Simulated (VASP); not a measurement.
# Ni (P6_3/mmc) in VASP: notebook, part 2 of 3

VASP 6.6.1. Earlier steps stand in the parts before.

## (4) Single point, PBEsol, collinear spin, antiferromagnetic start

This run uses another cell than the first one, of 10.39 Å³/atom.

The input, INCAR:

```
  PREC = Accurate
  ENCUT = 520
  EDIFF = 1E-7
  ISMEAR = -1
  SIGMA = 0.05
  LREAL = F
  LASPH = T
  NELM = 150
  ALGO = Normal
  ISIF = 2
  LWAVE = F
  LCHARG = F
  ISPIN = 2
  MAGMOM = 0.8 0.8 -0.8 -0.8
  LORBIT = 11
  LMAXMIX = 4
  GGA = PS
  NBANDS = 32
```

The input, KPOINTS:

```
regular mesh
0
Gamma
  14 14 4
```

The input, POSCAR:

```
Ni
1.0
    2.4467905850      0.0000000000      0.0000000000
   -1.2233952925      2.1189828043      0.0000000000
    0.0000000000      0.0000000000      8.0176413333
Ni
4
Direct
    0.0000000000      0.0000000000      0.0000000000
    0.0000000000      0.0000000000      0.5000000000
    0.3333333333      0.6666666667      0.2500000000
    0.6666666667      0.3333333333      0.7500000000
```

Potentials or basis: VASP PAW PBE potentials, release 64 (Ni).

Run with:

```
cat potpaw_PBE.64/Ni/POTCAR > POTCAR
mpirun -np 1 vasp_std > vasp.out
```

OUTCAR:

```text
PREC = Accurate
   ENCUT = 520
   EDIFF = 1E-7
   ISMEAR = -1
   LREAL = F
   LASPH = T
   NELM = 150
   ISIF = 2
   ISPIN = 2
   LORBIT = 11
   GGA = PS

 ion  position               nearest neighbor table
   1  0.000  0.000  0.000-   3 2.45   4 2.45   3 2.45   4 2.45   4 2.45   3 2.45
   2  0.000  0.000  0.500-   3 2.45   4 2.45   3 2.45   4 2.45   4 2.45   3 2.45
   3  0.333  0.667  0.250-   1 2.45   2 2.45   1 2.45   2 2.45   1 2.45   2 2.45
   4  0.667  0.333  0.750-   1 2.45   2 2.45   1 2.45   2 2.45   1 2.45   2 2.45

  LATTYP: Found a hexagonal cell.
 ALAT       =     2.4467905850
 C/A-ratio  =     3.2767991599

  Lattice vectors:

 A1 = (   2.4467905850,   0.0000000000,   0.0000000000)
 A2 = (  -1.2233952925,   2.1189828043,   0.0000000000)
 A3 = (   0.0000000000,   0.0000000000,   8.0176413333)

Analysis of symmetry for initial positions (statically):
=====================================================================
 Subroutine PRICEL returns:
 Original cell was already a primitive cell.

 Routine SETGRP: Setting up the symmetry group for a
 hexagonal supercell.

 Subroutine GETGRP returns: Found 24 space group operations
 (whereof 12 operations were pure point group operations)
 out of a pool of 24 trial point group operations.

The static configuration has the point symmetry D_3d.
 The point group associated with its full space group is D_6h.

Analysis of symmetry for dynamics (positions and initial velocities):
=====================================================================
 Subroutine PRICEL returns:
 Original cell was already a primitive cell.

 Routine SETGRP: Setting up the symmetry group for a
 hexagonal supercell.

 Subroutine GETGRP returns: Found 24 space group operations
 (whereof 12 operations were pure point group operations)
 out of a pool of 24 trial point group operations.

The dynamic configuration has the point symmetry D_3d.
 The point group associated with its full space group is D_6h.

Analysis of structural, dynamic, and magnetic symmetry:
=====================================================================
 Subroutine PRICEL returns:
 Original cell was already a primitive cell.

 Routine SETGRP: Setting up the symmetry group for a
 hexagonal supercell.

 Subroutine GETGRP returns: Found 24 space group operations
 (whereof 12 operations were pure point group operations)
 out of a pool of 24 trial point group operations.

The overall configuration has the point symmetry D_3d.
 The point group associated with its full space group is D_6h.

 Subroutine INISYM returns: Found 24 space group operations
 (whereof 12 operations are pure point group operations),
 and found     1 'primitive' translations

----------------------------------------------------------------------------------------

                                     Primitive cell

  volume of cell :      41.5691

  direct lattice vectors                    reciprocal lattice vectors
     2.446790585  0.000000000  0.000000000     0.408698646  0.235962273  0.000000000
    -1.223395293  2.118982804  0.000000000     0.000000000  0.471924547  0.000000000
     0.000000000  0.000000000  8.017641333     0.000000000  0.000000000  0.124724961

  length of vectors
     2.446790585  2.446790585  8.017641333     0.471924547  0.471924547  0.124724961

  position of ions in fractional coordinates (direct lattice)
     0.000000000  0.000000000  0.000000000
[... 84 lines left out ...]
   EDIFFG = 0.1E-05   stopping-criterion for IOM
   NSW    =      0    number of steps for IOM
   IBRION =     -1    ionic relax: 0-MD 1-quasi-New 2-CG
   NFREE  =      0    steps in history (QN), initial steepest desc. (CG)
   ISIF   =      2    stress and relaxation
   ISYM   =      2    0-nonsym 1-usesym 2-fastsym
   POTIM  = 0.5000    time-step for ionic-motion
   TEBEG  =    0.0;   TEEND  =   0.0 temperature during run
   PSTRESS=    0.0 pullay stress
   NELECT =      40.0000    total number of electrons
   NUPDOWN=      -1.0000    fix difference up-down
   EMIN   =  10.00;   EMAX   =-10.00  energy-range for DOS
   EFERMI =   0.00;   METHOD = LEGACY
   ISMEAR =    -1;   SIGMA  =   0.05  broadening in eV -4-tet -1-fermi 0-gaus
   EFERMI_NEDOS =   21; number of points for ismear=-14 and -15
   IALGO  =     38    algorithm
   IMIX   =      4    mixing-type and parameters
     AMIX     =   0.40;   BMIX     =  1.00
     AMIX_MAG =   1.60;   BMIX_MAG =  1.00
  volume/ion in A,a.u.               =      10.39        70.13
  Fermi-wavevector in a.u.,A,eV,Ry     =   1.616235  3.054242 35.541356  2.612216
  Thomas-Fermi vector in A             =   2.710854
   LORBIT       =     11    0 simple, 1 ext, 2 COOP (PROOUT), +10 PAW based schemes
   GGA     = PS    functional components
   LHFCALC =     F    Hartree Fock is set to
   AEXX    =    0.0000 exact exchange contribution
   IVDW    =     0    specifies the selected vdW correction
   LEPSILON=     F    determine dielectric tensor
   LRPA    =     F    only Hartree local field effects (RPA)
 spin polarized calculation
  energy-cutoff  :      520.00
  volume of cell :       41.57
 maximum number of plane-waves:      1151
   NGX =  9   NGY =  9   NGZ = 29

 number of electron      39.9999967 magnetization      -0.0051127

 number of electron      39.9999967 magnetization       0.0067138

 Free energy of the ion-electron system (eV)
  ---------------------------------------------------
  ext. energy  EPLUGINS =         0.00000000
  ---------------------------------------------------
  free energy    TOTEN  =       -24.34495437 eV

  energy without entropy =      -24.23096792  energy(sigma->0) =      -24.28796115

 E-fermi :   9.6811     XC(G=0): -13.7079

 val. band max:        9.6782846915   @ k =   0.2857   0.2857   0.2500
 cond. band min:       9.6820680136   @ k =   0.3571   0.2143   0.0000
 fundamental gap:      0.0037833221
 Fermi energy:         9.6810768414

 spin component 1

 k-point     1 :       0.0000    0.0000    0.0000
  band No.  band energies     occupation
      1       0.4611      1.00000
      2       2.7617      1.00000
      3       2.7725      1.00000
      4       4.9581      1.00000
      5       7.2407      1.00000
      6       7.3229      1.00000
[... 829 lines left out ...]
     31      23.4102      0.00000
     32      23.5800      0.00000

 [... further k-points ...]

 spin component 2

 k-point     1 :       0.0000    0.0000    0.0000
  band No.  band energies     occupation
      1       0.4611      1.00000
      2       2.7613      1.00000
      3       2.7732      1.00000
      4       4.9612      1.00000
      5       7.2072      1.00000
      6       7.3675      1.00000
[... 829 lines left out ...]
     31      23.4043      0.00000
     32      23.5836      0.00000

 [... further k-points ...]

------------------------ aborting loop because EDIFF is reached ----------------------------------------

  FORCE on cell =-STRESS in cart. coord.  units (eV):
  Direction    XX          YY          ZZ          XY          YZ          ZX
  --------------------------------------------------------------------------------------
  -------------------------------------------------------------------------------------
  Total       -0.2537624     -0.2537624     -0.2297663      0.0000000     -0.0000000      0.0000000
  in kB       -9.7806341     -9.7806341     -8.8557660      0.0000000     -0.0000000      0.0000000
  external PRESSURE =      -9.4723447 kB  Pullay stress =       0.0000000 kB

 VOLUME and BASIS-vectors are now :
 -----------------------------------------------------------------------------
  energy-cutoff  :      520.00
  volume of cell :       41.57
      direct lattice vectors                 reciprocal lattice vectors
     2.446790585  0.000000000  0.000000000     0.408698646  0.235962273  0.000000000
    -1.223395293  2.118982804  0.000000000     0.000000000  0.471924547  0.000000000
     0.000000000  0.000000000  8.017641333     0.000000000  0.000000000  0.124724961

 POSITION                                       TOTAL-FORCE (eV/Angst)
 -----------------------------------------------------------------------------------
      0.00000      0.00000      0.00000        -0.000000      0.000000      0.000000
      0.00000      0.00000      4.00882        -0.000000      0.000000      0.000000
     -0.00000      1.41266      2.00441        -0.000000      0.000000      0.000000
      1.22340      0.70633      6.01323         0.000000      0.000000      0.000000
 -----------------------------------------------------------------------------------
    total drift:                                0.000000     -0.000000      0.000000

  FREE ENERGIE OF THE ION-ELECTRON SYSTEM (eV)
  ---------------------------------------------------
  free  energy   TOTEN  =       -24.3449543679 eV

  energy  without entropy=      -24.2309679230  energy(sigma->0) =      -24.28796115

 total charge

# of ion       s       p       d       tot
------------------------------------------
    1        0.517   0.539   8.345   9.401
    2        0.517   0.539   8.345   9.401
    3        0.517   0.541   8.343   9.401
    4        0.517   0.541   8.343   9.401
--------------------------------------------------
tot          2.067   2.161  33.377  37.605

 magnetization (x)

# of ion       s       p       d       tot
------------------------------------------
    1       -0.000  -0.000   0.124   0.123
    2       -0.000  -0.000   0.124   0.123
    3        0.000   0.000  -0.120  -0.119
    4        0.000   0.000  -0.120  -0.119
--------------------------------------------------
tot         -0.000  -0.000   0.007   0.007
```

OSZICAR:

```text
N       E                     dE             d eps       ncg     rms          rms(c)
DAV:   1     0.250884952800E+03    0.25088E+03   -0.17425E+04  9608   0.181E+03
DAV:   2    -0.115132924306E+02   -0.26240E+03   -0.24672E+03  9232   0.323E+02
DAV:   3    -0.288536704611E+02   -0.17340E+02   -0.16739E+02 10520   0.106E+02
[... 17 lines left out ...]
DAV:  21    -0.243449506328E+02   -0.78769E-05   -0.22238E-04 12016   0.188E-01    0.614E-03
DAV:  22    -0.243449537247E+02   -0.30919E-05   -0.83008E-05 17448   0.101E-01    0.202E-03
DAV:  23    -0.243449542055E+02   -0.48084E-06   -0.19005E-06  9944   0.122E-02    0.122E-03
DAV:  24    -0.243449543112E+02   -0.10565E-06   -0.24823E-06  5424   0.201E-02    0.599E-04
DAV:  25    -0.243449543679E+02   -0.56708E-07   -0.32304E-07  5936   0.623E-03
   1 F= -.24344954E+02 E0= -.24287961E+02  d E =-.113986E+00  mag=     0.0067
```

stdout:

```text
POSCAR found type information on POSCAR Ni
 POSCAR found :  1 types and       4 ions
 scaLAPACK will be used
 -----------------------------------------------------------------------------
|                                                                             |
|                                                                             |
|     You enforced a specific xc type in the INCAR file but a different       |
|     I HOPE YOU KNOW WHAT YOU ARE DOING!                                     |
|                                                                             |
 -----------------------------------------------------------------------------

 LDA part: xc-table for (Slater+PW92), standard interpolation
 POSCAR, INCAR and KPOINTS ok, starting setup
 FFT: planning ... GRIDC
 FFT: planning ... GRID_SOFT
 FFT: planning ... GRID
 WAVECAR not read
 entering main loop
```

It took 2.2 min on 1 thread of Intel Xeon 6975P-C (Granite Rapids), shared host; peak memory 0.25 GiB.

Results:

```
Free energy                                           : -24.3450 eV
Pressure                                              : -0.9 GPa
Band gap on the k mesh                                : zero (filled and empty bands overlap)
Net moment                                            : 0.01 μB per cell
Site moments                                          : Ni +0.12, -0.12 (each value once) μB
Valence electrons inside the program's atomic spheres : Ni 9.40
```

Levels at points of the mesh, in eV from the Fermi level:
Spin up:
| k point | band 17 | band 18 | band 19 | band 20 | band 21 | band 22 | band 23 | band 24 |
| --- | --- | --- | --- | --- | --- | --- | --- | --- |
| (0.00, 0.00, 0.00) | -1.04 | -0.65 | -0.65 | -0.47 | -0.47 | -0.31 | -0.06 | -0.06 |
| (0.50, 0.00, 0.00) | 0.09 | 0.13 | 0.16 | 0.17 | 0.37 | 1.44 | 2.70 | 3.31 |
| (0.00, 0.00, 0.50) | -0.86 | -0.86 | -0.86 | -0.86 | -0.23 | -0.23 | -0.23 | -0.23 |
| (0.50, 0.00, 0.50) | -0.04 | -0.04 | 0.15 | 0.15 | 1.53 | 1.53 | 2.98 | 2.98 |
Spin down:
```tsv
k point	band 18	band 19	band 20	band 21	band 22	band 23
(0.00, 0.00, 0.00)	-0.75	-0.75	-0.42	-0.42	-0.31	-0.07
(0.50, 0.00, 0.00)	0.10	0.16	0.17	0.34	1.44	2.77
(0.00, 0.00, 0.50)	-0.85	-0.85	-0.85	-0.23	-0.23	-0.23
(0.50, 0.00, 0.50)	-0.04	0.16	0.16	1.55	1.55	2.97
```

Caveat: the PAW data sets were made with another functional, which shifts forces and pressure a little.

(Continued in part 3 of 3.)
